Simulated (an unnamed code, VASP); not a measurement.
## Two plane-wave programs on SiO2

The input INCAR:

```
ALGO = Normal ; EDIFF = 1E-6
ENCUT = 600 ; GGA_COMPAT = False
ISIF = 2 ; ISMEAR = 0
LASPH = True ; LCHARG = False
LREAL = False ; LWAVE = False
NBANDS = 34 ; NELM = 120
PREC = Accurate ; SIGMA = 0.05
```

KPOINTS

```
k-points
0
Gamma
  6 6 4
```

File POSCAR:

```
SiO2
1.0
    4.8649246827      0.0000000000      0.0000000000
   -2.4324623414      4.2131483627      0.0000000000
    0.0000000000      0.0000000000      5.3638530568
Si O
3 6
Direct
    0.4593896681     -0.0086548618      0.3362427744
   -0.0023913599      0.4689983656      0.6691613750
    0.5435694800      0.5373059781     -0.0054041493
    0.4056661734      0.2593267016      0.2032786297
    0.6967882966      0.1338016426      0.5780734489
    0.8766427395      0.6097710642      0.8831104100
    0.2858284988      0.4358071534      0.7757350019
    0.1167060651      0.7022332449      0.4269568224
    0.6173715185      0.8631863449      0.1328456871
```

Input for the unnamed code:

```yaml
crystal:
  lattice:
    - [4.8649246827, 0.0, 0.0]
    - [-2.4324623414, 4.2131483627, 0.0]
    - [0.0, 0.0, 5.3638530568]
  atoms:
    - { symbol: Si, position: [0.4593896681, -0.0086548618, 0.3362427744] }
    - { symbol: Si, position: [-0.0023913599, 0.4689983656, 0.669161375] }
    - { symbol: Si, position: [0.54356948, 0.5373059781, -0.0054041493] }
    - { symbol: O, position: [0.4056661734, 0.2593267016, 0.2032786297] }
    - { symbol: O, position: [0.6967882966, 0.1338016426, 0.5780734489] }
    - { symbol: O, position: [0.8766427395, 0.6097710642, 0.88311041] }
    - { symbol: O, position: [0.2858284988, 0.4358071534, 0.7757350019] }
    - { symbol: O, position: [0.1167060651, 0.7022332449, 0.4269568224] }
    - { symbol: O, position: [0.6173715185, 0.8631863449, 0.1328456871] }
basis:
  ecutwfc: 520.0
kpoints:
  mp_grid: { grid: [6, 6, 4] }
hamiltonian:
  xc: lda
  pseudopotentials: { kind: paw, paw: { folder: soft_1 } }
scf:
  occupations: { method: gaussian, width: 0.05 }
output:
  forces: true
  stress: true
  eigenvalues: true
```

Change from the starting cell: mode 4 frozen in at -0.181 Å and mode 17 at +0.023 Å (largest displacements).

Alike in both runs: task single point; functional LDA; k mesh 6 × 6 × 4; occupations gaussian, width 0.05 eV; no spin polarisation.

|  | VASP | unnamed code |
| --- | --- | --- |
| version | VASP 6.6.1 | unnamed code |
| potentials or method | VASP PAW LDA potentials, release 64 (Si, O) | scalar-relativistic, plane waves, PAW |
| plane-wave cutoff (eV) | 600 | 520 |
| valence electrons in the cell | 48 | 48 |

The unnamed code gave:

```
gap on the k mesh at the Fermi level (eV)                     : 5.63
least direct gap on the mesh (eV)                             : 5.89
pressure (GPa)                                                : -1.4
traceless stress, the component that is largest in VASP (GPa) : -2.02
rms of the force components (eV/Å)                            : 0.401
```

Question: Estimate VASP's values.

Answer: gap on the k mesh at the Fermi level (eV): 5.63; least direct gap on the mesh (eV): 5.89; pressure (GPa): -1.2; traceless stress, the component that is largest in VASP (GPa): -2.07; rms of the force components (eV/Å): 0.399.

The unnamed code warns that its potentials were made for another functional, while VASP's fit it. LDA's correlation is that of Perdew and Zunger in VASP and of Perdew and Wang (1992) in the unnamed code. Atom by atom the forces differ by 0.011 eV/Å (rms over components).

Run times:

- unnamed code: 34 s of wall time on 2 threads of an Arm Neoverse N1, started by `dft run input.yaml --threads 2 --pin off --max-ram 4096MiB --backend cpu --events-out ev --progress --plain --runs-dir out`.

Each time is that of a single run on a host shared with other jobs, which can slow it. A run may also have computed things that aren't shown. The unnamed code was a development build. These times show the scale of the cost.
